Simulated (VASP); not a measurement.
# ScAl2Ge6 (Fm-3m) in VASP: single point with PBE+U

Aim: the single point of ScAl2Ge6 with PBE+U.

Everything below comes from runs of VASP 6.6.1. Logs are shortened: lines on timing, memory, paths and dates and some standing lists are left out, and cuts for length are marked.

## (1) The cell of the first run

The structure is cubic, space group Fm-3m (No. 225). Conventional cell: a = 9.177 Å, b = 9.177 Å, c = 9.177 Å, α = 90.00°, β = 90.00°, γ = 90.00°. Within 3.5 Å of Sc (site symmetry m-3m) lie 6 Ge at 2.69 Å. Al (site symmetry -43m) has 12 Ge at 3.27 Å and 4 Sc at 3.97 Å within 4.3 Å. Within 3.5 Å of Ge (site symmetry 4mm) lie 4 Ge at 2.68 Å and 1 Sc at 2.69 Å and 4 Al at 3.27 Å.

## (2) Single point, PBE+U

INCAR

```
PREC = Accurate
ENCUT = 500
EDIFF = 1E-6
ISMEAR = 0
SIGMA = 0.1
LREAL = False
LASPH = True
NELM = 200
ALGO = Normal
ISIF = 2
LWAVE = False
LCHARG = True
LMAXMIX = 4
LDAU = True
LDAUTYPE = 2
LDAUL = 2 -1 -1
LDAUU = 8 0 0
LDAUJ = 0 0 0
LDAUPRINT = 1
GGA = PE
LELF = True
LVHAR = True
NBANDS = 60
GGA_COMPAT = False
```

KPOINTS

```
Automatic mesh
0
Gamma
  8 8 8
```

POSCAR

```
ScAl2Ge6
1.0
    0.0000000000      4.5885261861      4.5885261861
    4.5885261861      0.0000000000      4.5885261861
    4.5885261861      4.5885261861      0.0000000000
Sc Al Ge
1 2 6
Direct
    0.0000000000      0.0000000000      0.0000000000
    0.7500000000      0.7500000000      0.7500000000
    0.2500000000      0.2500000000      0.2500000000
    0.7067303151      0.7067303151      0.2932696849
    0.2932696849      0.7067303151      0.2932696849
    0.7067303151      0.2932696849      0.2932696849
    0.7067303151      0.2932696849      0.7067303151
    0.2932696849      0.7067303151      0.7067303151
    0.2932696849      0.2932696849      0.7067303151
```

Potentials or basis: VASP PAW PBE potentials, release 64 (Sc_sv, Al, Ge_d).

Command:

```
> cat potpaw_PBE.64/Sc_sv/POTCAR potpaw_PBE.64/Al/POTCAR potpaw_PBE.64/Ge_d/POTCAR > POTCAR
> mpirun -np 1 vasp_std > vasp.out
```

OUTCAR:

```text
PREC = Accurate
   ENCUT = 500
   EDIFF = 1E-6
   ISMEAR = 0
   LREAL = False
   LASPH = True
   NELM = 200
   ISIF = 2
   GGA = PE

 ion  position               nearest neighbor table
   1  0.000  0.000  0.000-   4 2.69   5 2.69   6 2.69   7 2.69   8 2.69   9 2.69
   2  0.750  0.750  0.750-
   3  0.250  0.250  0.250-
   4  0.707  0.707  0.293-   5 2.68   6 2.68   7 2.68   8 2.68   1 2.69
   5  0.293  0.707  0.293-   4 2.68   6 2.68   8 2.68   9 2.68   1 2.69
   6  0.707  0.293  0.293-   4 2.68   5 2.68   7 2.68   9 2.68   1 2.69
   7  0.707  0.293  0.707-   4 2.68   6 2.68   8 2.68   9 2.68   1 2.69
   8  0.293  0.707  0.707-   4 2.68   5 2.68   7 2.68   9 2.68   1 2.69
   9  0.293  0.293  0.707-   5 2.68   6 2.68   7 2.68   8 2.68   1 2.69

  LATTYP: Found a face centered cubic cell.
 ALAT       =     9.1770523722

  Lattice vectors:

 A1 = (   0.0000000000,   4.5885261861,   4.5885261861)
 A2 = (   4.5885261861,   0.0000000000,   4.5885261861)
 A3 = (   4.5885261861,   4.5885261861,   0.0000000000)

Analysis of symmetry for initial positions (statically):
=====================================================================
 Subroutine PRICEL returns:
 Original cell was already a primitive cell.

 Routine SETGRP: Setting up the symmetry group for a
 face centered cubic supercell.

 Subroutine GETGRP returns: Found 48 space group operations
 (whereof 48 operations were pure point group operations)
 out of a pool of 48 trial point group operations.

The static configuration has the point symmetry O_h .

Analysis of symmetry for dynamics (positions and initial velocities):
=====================================================================
 Subroutine PRICEL returns:
 Original cell was already a primitive cell.

 Routine SETGRP: Setting up the symmetry group for a
 face centered cubic supercell.

 Subroutine GETGRP returns: Found 48 space group operations
 (whereof 48 operations were pure point group operations)
[... 176 lines left out ...]
 -0.0000 -0.0000  0.0000 -0.0000  0.1145

 occupancies and eigenvectors

  o =  0.0442  v =  1.0000  0.0000  0.0000  0.0000  0.0000  0.0000  0.0000  0.0000  0.0000  0.0000      0.0000  0.0000  0.0000  0.0000  0.0000  0.0000  0.0000  0.0000  0.0000  0.0000
  o =  0.0442  v =  0.0000  0.0000  0.0000  0.0000  0.0000  1.0000  0.0000  0.0000  0.0000  0.0000      0.0000  0.0000  0.0000  0.0000  0.0000  0.0000  0.0000  0.0000  0.0000  0.0000
  o =  0.0442  v =  0.0000  0.9876 -0.0000  0.1568  0.0000  0.0000  0.0000  0.0000  0.0000  0.0000      0.0000  0.0000  0.0000  0.0000  0.0000  0.0000  0.0000  0.0000  0.0000  0.0000
  o =  0.0442  v =  0.0000  0.0000  0.0000  0.0000  0.0000  0.0000  0.9876 -0.0000  0.1568  0.0000      0.0000  0.0000  0.0000  0.0000  0.0000  0.0000  0.0000  0.0000  0.0000  0.0000
  o =  0.0442  v =  0.0000 -0.1568 -0.0000  0.9876 -0.0000  0.0000  0.0000  0.0000  0.0000  0.0000      0.0000  0.0000  0.0000  0.0000  0.0000  0.0000  0.0000  0.0000  0.0000  0.0000
  o =  0.0442  v =  0.0000  0.0000  0.0000  0.0000  0.0000  0.0000 -0.1568 -0.0000  0.9876 -0.0000      0.0000  0.0000  0.0000  0.0000  0.0000  0.0000  0.0000  0.0000  0.0000  0.0000
  o =  0.1145  v =  0.0000  0.0000  0.0000  0.0000  0.0000  0.0000  0.0000  0.9998  0.0000 -0.0203      0.0000  0.0000  0.0000  0.0000  0.0000  0.0000  0.0000  0.0000  0.0000  0.0000
  o =  0.1145  v =  0.0000  0.0000  0.9998  0.0000 -0.0203  0.0000  0.0000  0.0000  0.0000  0.0000      0.0000  0.0000  0.0000  0.0000  0.0000  0.0000  0.0000  0.0000  0.0000  0.0000
  o =  0.1145  v =  0.0000  0.0000  0.0000  0.0000  0.0000  0.0000  0.0000 -0.0203 -0.0000 -0.9998      0.0000  0.0000  0.0000  0.0000  0.0000  0.0000  0.0000  0.0000  0.0000  0.0000
  o =  0.1145  v =  0.0000  0.0000 -0.0203 -0.0000 -0.9998  0.0000  0.0000  0.0000  0.0000  0.0000      0.0000  0.0000  0.0000  0.0000  0.0000  0.0000  0.0000  0.0000  0.0000  0.0000

 number of electron     100.9999970 magnetization

 Free energy of the ion-electron system (eV)
  ---------------------------------------------------
  ext. energy  EPLUGINS =         0.00000000
  ---------------------------------------------------
  free energy    TOTEN  =       -35.78692440 eV

  energy without entropy =      -35.76269487  energy(sigma->0) =      -35.77480964

 E-fermi :   5.5994     XC(G=0): -10.2243

 val. band max:        5.5834473507   @ k =   0.2500   0.2500   0.0000
 cond. band min:       5.6337629168   @ k =  -0.2500   0.5000   0.2500
 fundamental gap:      0.0503155661
 Fermi energy:         5.5993742847

 k-point     1 :       0.0000    0.0000    0.0000
  band No.  band energies     occupation
      1     -46.4284      2.00000
      2     -25.0067      2.00000
      3     -25.0067      2.00000
      4     -25.0067      2.00000
      5     -19.1792      2.00000
      6     -19.1792      2.00000
[... 1501 lines left out ...]
     59       8.1957      0.00000
     60       8.8428      0.00000

 [... further k-points ...]

------------------------ aborting loop because EDIFF is reached ----------------------------------------

  FORCE on cell =-STRESS in cart. coord.  units (eV):
  Direction    XX          YY          ZZ          XY          YZ          ZX
  --------------------------------------------------------------------------------------
  -------------------------------------------------------------------------------------
  Total        2.6557007      2.6557007      2.6557007     -0.0000000      0.0000000     -0.0000000
  in kB       22.0211540     22.0211540     22.0211540     -0.0000000      0.0000000     -0.0000000
  external PRESSURE =      22.0211540 kB  Pullay stress =       0.0000000 kB

 VOLUME and BASIS-vectors are now :
 -----------------------------------------------------------------------------
  energy-cutoff  :      500.00
  volume of cell :      193.22
      direct lattice vectors                 reciprocal lattice vectors
     0.000000000  4.588526186  4.588526186    -0.108967450  0.108967450  0.108967450
     4.588526186  0.000000000  4.588526186     0.108967450 -0.108967450  0.108967450
     4.588526186  4.588526186  0.000000000     0.108967450  0.108967450 -0.108967450

 POSITION                                       TOTAL-FORCE (eV/Angst)
 -----------------------------------------------------------------------------------
      0.00000      0.00000      0.00000         0.000000     -0.000000      0.000000
      6.88279      6.88279      6.88279         0.000000     -0.000000     -0.000000
      2.29426      2.29426      2.29426        -0.000000     -0.000000     -0.000000
      4.58853      4.58853      6.48570         0.000000     -0.000000     -0.532921
      4.58853      2.69135      4.58853         0.000000      0.532921      0.000000
      2.69135      4.58853      4.58853         0.532921     -0.000000      0.000000
      4.58853      6.48570      4.58853         0.000000     -0.532921      0.000000
      6.48570      4.58853      4.58853        -0.532921     -0.000000      0.000000
      4.58853      4.58853      2.69135         0.000000     -0.000000      0.532921
 -----------------------------------------------------------------------------------
    total drift:                                0.000000      0.000000      0.000000

  FREE ENERGIE OF THE ION-ELECTRON SYSTEM (eV)
  ---------------------------------------------------
  free  energy   TOTEN  =       -35.7869244049 eV

  energy  without entropy=      -35.7626948688  energy(sigma->0) =      -35.77480964
```

Run time: 13 min. Hardware: 1 thread of Intel Xeon 8259CL, shared host; peak memory 0.47 GiB.

What came out:

```yaml
Free_energy: -35.7869 eV
Pressure: 2.2 GPa
Largest_force: 0.533 eV/Å
Band_gap_on_the_k_mesh: zero (an odd number of electrons rules out a gap without spin polarisation)
```

Forces on the atoms (eV/Å):
```
Sc   0.000  0.000  0.000
Al   0.000  0.000  0.000
Al   0.000  0.000  0.000
Ge   0.000  0.000 -0.533
Ge   0.000  0.533  0.000
Ge   0.533  0.000  0.000
Ge   0.000 -0.533  0.000
Ge  -0.533  0.000  0.000
Ge   0.000  0.000  0.533
```

Eigenvalues of the final occupation matrices:
| site | spin | trace | eigenvalues |
| --- | --- | --- | --- |
| site 1 d | 1 | 0.36 | 0.04 0.04 0.04 0.11 0.11 |
| site 1 d | 2 | 0.36 | 0.04 0.04 0.04 0.11 0.11 |

Caveat: an odd number of electrons without spin polarisation forces a metal; a magnetic or distorted state may lie lower; U without spin polarisation on a metal has little footing; the U is typed as a test and isn't derived for this compound.

The gap in the log of VASP goes by the Fermi energy; the results here count the filled bands.